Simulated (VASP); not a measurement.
# Mg3MoS2 (an interface model) in VASP: further runs

Runs on Mg3MoS2 (an interface model). Level: PBEsol+D4. Tasks: single point.

Everything below comes from runs of VASP 6.6.1. Logs are shortened: lines on timing, memory, paths and dates and some standing lists are left out, and cuts for length are marked.

## 1. The cell of the first run

The cell holds layers of an interface, 6 atoms: a = 3.125 Å, b = 3.125 Å, c = 33.157 Å, α = 90.00°, β = 90.00°, γ = 120.00°.

## 2. Single point, PBEsol+D4

Input file INCAR:

```
SYSTEM = Mg3MoS2
  ALGO = Normal
  DIPOL = 0.5 0.5 0.507
  EDIFF = 1E-6
  ENCUT = 520
  GGA = PS
  GGA_COMPAT = .False.
  IDIPOL = 3
  ISIF = 2
  ISMEAR = 1
  IVDW = 13
  LASPH = .True.
  LCHARG = .False.
  LDIPOL = .True.
  LREAL = .False.
  LWAVE = .False.
  NBANDS = 25
  NELM = 120
  NELMDL = -8
  PREC = Accurate
  SIGMA = 0.1
```

Input file KPOINTS:

```
k-points
0
Gamma
  8 8 1
  0 0 0
```

Input file POSCAR:

```
Mg3MoS2
1.0
    3.1251708047      0.0000000000      0.0000000000
   -1.5625854024      2.7064773081      0.0000000000
    0.0000000000      0.0000000000     33.1567271206
Mg S Mo
3 2 1
Direct
    0.6666666667      0.3333333333      0.3317577142
    0.3333333333      0.6666666667      0.4075469946
    0.6666666667      0.3333333333      0.4823929066
    0.6666666667      0.3333333333      0.5599134681
    0.6666666667      0.3333333333      0.6548511425
    0.3333333333      0.6666666667      0.6077346966
```

Potentials or basis: VASP PAW PBE potentials, release 64 (Mg, S, Mo_sv).

Command:

```console
$ cat potpaw_PBE.64/Mg/POTCAR potpaw_PBE.64/S/POTCAR potpaw_PBE.64/Mo_sv/POTCAR > POTCAR
$ mpirun -np 1 vasp_std > vasp.out
```

OUTCAR:

```text
SYSTEM = Mg3MoS2
   EDIFF = 1E-6
   ENCUT = 520
   GGA = PS
   ISIF = 2
   ISMEAR = 1
   IVDW = 13
   LASPH = .True.
   LREAL = .False.
   NELM = 120
   NELMDL = -8
   PREC = Accurate

 ion  position               nearest neighbor table
   1  0.667  0.333  0.332-   2 3.09   2 3.09   2 3.09
   2  0.333  0.667  0.408-   3 3.07   3 3.07   3 3.07   1 3.09   1 3.09   1 3.09
   3  0.667  0.333  0.482-   4 2.57   2 3.07   2 3.07   2 3.07
   4  0.667  0.333  0.560-   6 2.40   6 2.40   6 2.40   3 2.57
   5  0.667  0.333  0.655-   6 2.39   6 2.39   6 2.39
   6  0.333  0.667  0.608-   5 2.39   5 2.39   5 2.39   4 2.40   4 2.40   4 2.40

  LATTYP: Found a hexagonal cell.
 ALAT       =     3.1251708047
 C/A-ratio  =    10.6095727858

  Lattice vectors:

 A1 = (   3.1251708047,   0.0000000000,   0.0000000000)
 A2 = (  -1.5625854024,   2.7064773081,   0.0000000000)
 A3 = (   0.0000000000,   0.0000000000,  33.1567271206)

Analysis of symmetry for initial positions (statically):
=====================================================================
 Subroutine PRICEL returns:
 Original cell was already a primitive cell.

 Routine SETGRP: Setting up the symmetry group for a
 hexagonal supercell.

 Subroutine GETGRP returns: Found  6 space group operations
 (whereof  6 operations were pure point group operations)
 out of a pool of 24 trial point group operations.

The static configuration has the point symmetry C_3v.

Analysis of symmetry for dynamics (positions and initial velocities):
=====================================================================
 Subroutine PRICEL returns:
 Original cell was already a primitive cell.

 Routine SETGRP: Setting up the symmetry group for a
 hexagonal supercell.

 Subroutine GETGRP returns: Found  6 space group operations
 (whereof  6 operations were pure point group operations)
 out of a pool of 24 trial point group operations.

The dynamic configuration has the point symmetry C_3v.

 Subroutine INISYM returns: Found  6 space group operations
 (whereof  6 operations are pure point group operations),
 and found     1 'primitive' translations

----------------------------------------------------------------------------------------

                                     Primitive cell

  volume of cell :     280.4464

  direct lattice vectors                    reciprocal lattice vectors
     3.125170805  0.000000000  0.000000000     0.319982511  0.184741989  0.000000000
    -1.562585402  2.706477308  0.000000000     0.000000000  0.369483977  0.000000000
     0.000000000  0.000000000 33.156727121     0.000000000  0.000000000  0.030159792

  length of vectors
     3.125170805  3.125170805 33.156727121     0.369483977  0.369483977  0.030159792

  position of ions in fractional coordinates (direct lattice)
     0.666666667  0.333333333  0.331757714
     0.333333333  0.666666667  0.407546995
     0.666666667  0.333333333  0.482392907
     0.666666667  0.333333333  0.559913468
     0.666666667  0.333333333  0.654851143
     0.333333333  0.666666667  0.607734697

  ion indices of the primitive-cell ions
   primitive index   ion index
                 1           1
                 2           2
                 3           3
                 4           4
                 5           5
                 6           6

----------------------------------------------------------------------------------------

 KPOINTS: k-points

Automatic generation of k-mesh.
 Grid dimensions read from file:
 generate k-points for:    8    8    1

 Generating k-lattice:

  Cartesian coordinates                     Fractional coordinates (reciprocal lattice)
     0.039997814  0.023092749  0.000000000     0.125000000  0.000000000  0.000000000
     0.000000000  0.046185497  0.000000000     0.000000000  0.125000000  0.000000000
     0.000000000  0.000000000  0.030159792     0.000000000  0.000000000  1.000000000

  Length of vectors
     0.046185497  0.046185497  0.030159792

  Shift w.r.t. Gamma in fractional coordinates (k-lattice)
     0.000000000  0.000000000  0.000000000

 Subroutine IBZKPT returns following result:
 ===========================================

 Found     10 irreducible k-points:

 Following reciprocal coordinates:
            Coordinates               Weight
  0.000000  0.000000  0.000000      1.000000
  0.125000  0.000000  0.000000      6.000000
  0.250000  0.000000  0.000000      6.000000
  0.375000 -0.000000  0.000000      6.000000
  0.500000  0.000000  0.000000      3.000000
  0.125000  0.125000  0.000000      6.000000
  0.250000  0.125000  0.000000     12.000000
  0.375000  0.125000  0.000000     12.000000
  0.250000  0.250000  0.000000      6.000000
  0.375000  0.250000  0.000000      6.000000
   k-points           NKPTS =     10   k-points in BZ     NKDIM =     10   number of bands    NBANDS=     25
   number of dos      NEDOS =    301   number of ions     NIONS =      6
   total plane-waves  NPLWV = 144000
   dimension x,y,z NGX =    24 NGY =   24 NGZ =  250
   dimension x,y,z NGXF=    48 NGYF=   48 NGZF=  500
   ions per type =               3   2   1
   NGX,Y,Z   is equivalent  to a cutoff of  12.77, 12.77, 12.53 a.u.
   NGXF,Y,Z  is equivalent  to a cutoff of  25.53, 25.53, 25.07 a.u.
 SYSTEM =  Mg3MoS2
   PREC   = accura    normal or accurate (medium, high low for compatibility)
   ISTART =      0    job   : 0-new  1-cont  2-samecut
   ICHARG =      2    charge: 1-file 2-atom 10-const
   ISPIN  =      1    spin polarized calculation?
   LNONCOLLINEAR =      F non collinear calculations
   LSORBIT =      F    spin-orbit coupling
   LASPH  =      T    aspherical Exc in radial PAW
   ENCUT  =  520.0 eV  38.22 Ry    6.18 a.u.   5.81  5.81 61.65*2*pi/ulx,y,z
   NELM   =    120;   NELMIN=  2; NELMDL= -8     # of ELM steps
   EDIFF  = 0.1E-05   stopping-criterion for ELM
   LREAL  =      F    real-space projection
[... 7 lines left out ...]
   TEBEG  =    0.0;   TEEND  =   0.0 temperature during run
   PSTRESS=    0.0 pullay stress
   NELECT =      32.0000    total number of electrons
   NUPDOWN=      -1.0000    fix difference up-down
   EMIN   =  10.00;   EMAX   =-10.00  energy-range for DOS
   EFERMI =   0.00;   METHOD = LEGACY
   ISMEAR =     1;   SIGMA  =   0.10  broadening in eV -4-tet -1-fermi 0-gaus
   EFERMI_NEDOS =   21; number of points for ismear=-14 and -15
   IALGO  =     38    algorithm
   IMIX   =      4    mixing-type and parameters
     AMIX     =   0.40;   BMIX     =  1.00
     AMIX_MAG =   1.60;   BMIX_MAG =  1.00
  volume/ion in A,a.u.               =      46.74       315.42
  Fermi-wavevector in a.u.,A,eV,Ry     =   0.794038  1.500515  8.578434  0.630497
  Thomas-Fermi vector in A             =   1.900092
   LORBIT       =      0    0 simple, 1 ext, 2 COOP (PROOUT), +10 PAW based schemes
   GGA     = PS    functional components
   LHFCALC =     F    Hartree Fock is set to
   AEXX    =    0.0000 exact exchange contribution
   IVDW    =    13    specifies the selected vdW correction
   LEPSILON=     F    determine dielectric tensor
   LRPA    =     F    only Hartree local field effects (RPA)
 non-spin polarized calculation
 Methfessel and Paxton  Order N= 1 SIGMA  =   0.10
  energy-cutoff  :      520.00
  volume of cell :      280.45
 maximum number of plane-waves:      7602
 NGX is ok and might be reduce to    24
   NGX = 11   NGY = 11   NGZ =123

 dipolmoment           0.000000      0.000000     -0.001769 electrons x Angstroem

 number of electron      32.0000002 magnetization

 dipolmoment           0.000000      0.000000      0.041697 electrons x Angstroem

 Free energy of the ion-electron system (eV)
  ---------------------------------------------------
  ext. energy  EPLUGINS =         0.00000000
  ---------------------------------------------------
  free energy    TOTEN  =       -28.16806736 eV

  energy without entropy =      -28.16376155  energy(sigma->0) =      -28.16663209

 E-fermi :   0.0241     XC(G=0):  -4.4468

 val. band max:       -0.0019297976   @ k =   0.3750   0.2500   0.0000
 cond. band min:       0.0566557944   @ k =   0.2500   0.2500   0.0000
 fundamental gap:      0.0585855920
 Fermi energy:         0.0241188971

 k-point     1 :       0.0000    0.0000    0.0000
  band No.  band energies     occupation
      1     -62.2407      2.00000
      2     -36.4700      2.00000
      3     -36.1824      2.00000
      4     -36.1824      2.00000
      5     -16.0590      2.00000
      6     -14.7183      2.00000
[... 17 lines left out ...]
     24       4.0291      0.00000
     25       4.3811      0.00000

 k-point     2 :       0.1250    0.0000    0.0000
  band No.  band energies     occupation
      1     -62.2337      2.00000
      2     -36.4564      2.00000
      3     -36.2508      2.00000
      4     -36.1978      2.00000
      5     -15.8173      2.00000
      6     -14.6026      2.00000
[... 17 lines left out ...]
     24       4.3746      0.00000
     25       4.6904      0.00000

 k-point     3 :       0.2500    0.0000    0.0000
  band No.  band energies     occupation
      1     -62.2165      2.00000
      2     -36.4234      2.00000
      3     -36.4131      2.00000
      4     -36.2350      2.00000
      5     -15.1795      2.00000
      6     -14.2926      2.00000
[... 160 lines left out ...]
 k-point     9 :       0.2500    0.2500    0.0000
  band No.  band energies     occupation
      1     -62.1922      2.00000
      2     -36.5526      2.00000
      3     -36.3766      2.00000
      4     -36.3740      2.00000
      5     -14.1241      2.00000
      6     -13.6805      2.00000
[... 17 lines left out ...]
     24       3.2541      0.00000
     25       4.1050      0.00000

 k-point    10 :       0.3750    0.2500    0.0000
  band No.  band energies     occupation
      1     -62.1871      2.00000
      2     -36.5579      2.00000
      3     -36.4264      2.00000
      4     -36.3669      2.00000
      5     -13.8964      2.00000
      6     -13.4867      2.00000
[... 17 lines left out ...]
     24       3.1617      0.00000
     25       3.7980      0.00000

------------------------ aborting loop because EDIFF is reached ----------------------------------------

 vacuum level on the upper side and lower side of the slab       (xc-potential included)         0.253        -0.617

  DFT-D4 for vdW energy calculation

  Edisp (eV):   -0.82218

  FORCE on cell =-STRESS in cart. coord.  units (eV):
  Direction    XX          YY          ZZ          XY          YZ          ZX
  --------------------------------------------------------------------------------------
  -------------------------------------------------------------------------------------
  Total       0.60571     0.60571     0.09776    -0.00000     0.00000     0.00000
  in kB       3.46042     3.46042     0.55849    -0.00000     0.00000     0.00000
  external pressure =        2.49 kB  Pullay stress =        0.00 kB

 VOLUME and BASIS-vectors are now :
 -----------------------------------------------------------------------------
  energy-cutoff  :      520.00
  volume of cell :      280.45
      direct lattice vectors                 reciprocal lattice vectors
     3.125170805  0.000000000  0.000000000     0.319982511  0.184741989  0.000000000
    -1.562585402  2.706477308  0.000000000     0.000000000  0.369483977  0.000000000
     0.000000000  0.000000000 33.156727121     0.000000000  0.000000000  0.030159792

 POSITION                                       TOTAL-FORCE (eV/Angst)
 -----------------------------------------------------------------------------------
      1.56259      0.90216     11.00000         0.000000     -0.000000     -0.021313
     -0.00000      1.80432     13.51292         0.000000     -0.000000      0.010229
      1.56259      0.90216     15.99457         0.000000     -0.000000     -0.003874
      1.56259      0.90216     18.56490        -0.000000      0.000000      0.008715
      1.56259      0.90216     21.71272        -0.000000      0.000000     -0.004106
     -0.00000      1.80432     20.15049         0.000000     -0.000000      0.010350
 -----------------------------------------------------------------------------------
    total drift:                                0.000000     -0.000000      0.000077

  FREE ENERGIE OF THE ION-ELECTRON SYSTEM (eV)
  ---------------------------------------------------
  free  energy   TOTEN  =       -28.9902512017 eV

  energy  without entropy=      -28.9859453889  energy(sigma->0) =      -28.98881593

 vacuum level on the upper side and lower side of the slab         4.279         3.398
```

It took 5.1 min on 1 thread of Intel Xeon 8259CL, shared host; peak memory 0.39 GiB.

What came out:

- Free energy: -28.9903 eV
- Largest force: 0.021 eV/Å
- Band gap on the k mesh: zero (bands 16 and 17 overlap by 0.10 eV)
- Dispersion energy per atom: -0.137 eV

Forces in eV/Å, atoms in the order of the input:
```
Mg   0.000  0.000 -0.021
Mg   0.000  0.000  0.010
Mg   0.000  0.000 -0.004
S    0.000  0.000  0.009
S    0.000  0.000 -0.004
Mo   0.000  0.000  0.010
```

Caveat: the PAW data sets were made with another functional, which shifts forces and pressure a little.

## 3. Single point, PBEsol+D4

Input file INCAR:

```
SYSTEM = Mg3MoS2
PREC     = Accurate       ! precision mode
ENCUT    = 520            ! plane-wave cutoff, eV
EDIFF    = 1E-6           ! SCF threshold, eV
ISMEAR   = 1              ! smearing method
SIGMA    = 0.1            ! smearing width, eV
LREAL    = .False.        ! projectors in reciprocal space
LASPH    = .True.         ! aspherical terms in the spheres
NELM     = 120            ! most SCF steps
ALGO     = Normal         ! electronic algorithm
ISIF     = 2              ! what is computed and relaxed
LWAVE    = .False.        ! write WAVECAR
LCHARG   = .False.        ! write CHGCAR
LDIPOL   = .True.       
IDIPOL   = 3            
DIPOL    = 0.5 0.5 0.508
GGA      = PS             ! functional
IVDW     = 13             ! dispersion correction
NBANDS   = 25             ! bands
GGA_COMPAT= .False.      
NELMDL   = -8
```

Input file KPOINTS:

```
regular mesh
0
Gamma
  12 12 1
  0 0 0
```

Input file POSCAR:

```
Mg3MoS2
1.0
    3.1251708047      0.0000000000      0.0000000000
   -1.5625854024      2.7064773081      0.0000000000
    0.0000000000      0.0000000000     33.1567271206
Mg S Mo
3 2 1
Direct
    0.6666666667      0.3333333333      0.3317577142
    0.3333333333      0.6666666667      0.4083312970
    0.6666666667      0.3333333333      0.4836385357
    0.6666666667      0.3333333333      0.5613599330
    0.6666666667      0.3333333333      0.6562577274
    0.3333333333      0.6666666667      0.6091430466
```

Potentials or basis: VASP PAW PBE potentials, release 64 (Mg, S, Mo_sv).

Command:

```console
$ cat potpaw_PBE.64/Mg/POTCAR potpaw_PBE.64/S/POTCAR potpaw_PBE.64/Mo_sv/POTCAR > POTCAR
$ mpirun -np 1 vasp_std > vasp.out
```

Wall time 7.5 min (1 thread of Intel Xeon 8259CL, shared host); peak memory 0.47 GiB.

Results (log left out):

```
Free energy                : -28.9725 eV
Largest force              : 0.012 eV/Å
Band gap on the k mesh     : zero (bands 16 and 17 overlap by 0.08 eV)
Dispersion energy per atom : -0.137 eV
```

Forces on the atoms (eV/Å):
```
Mg   0.000  0.000 -0.002
Mg   0.000  0.000  0.000
Mg   0.000  0.000 -0.005
S    0.000  0.000  0.000
S    0.000  0.000 -0.006
Mo   0.000  0.000  0.012
```

Levels at points of the mesh, in eV from the Fermi level:
```
           k point  band 14  band 15  band 16  band 17  band 18  band 19
(0.00, 0.00, 0.00)    -3.04    -2.59    -1.87     0.17     1.11     1.11
(0.50, 0.00, 0.00)    -1.80    -1.68    -0.82     0.12     0.88     1.06
```

Caveat: the PAW data sets were made with another functional, which shifts forces and pressure a little.

The gap in the log of VASP goes by the Fermi energy; the results here count the filled bands.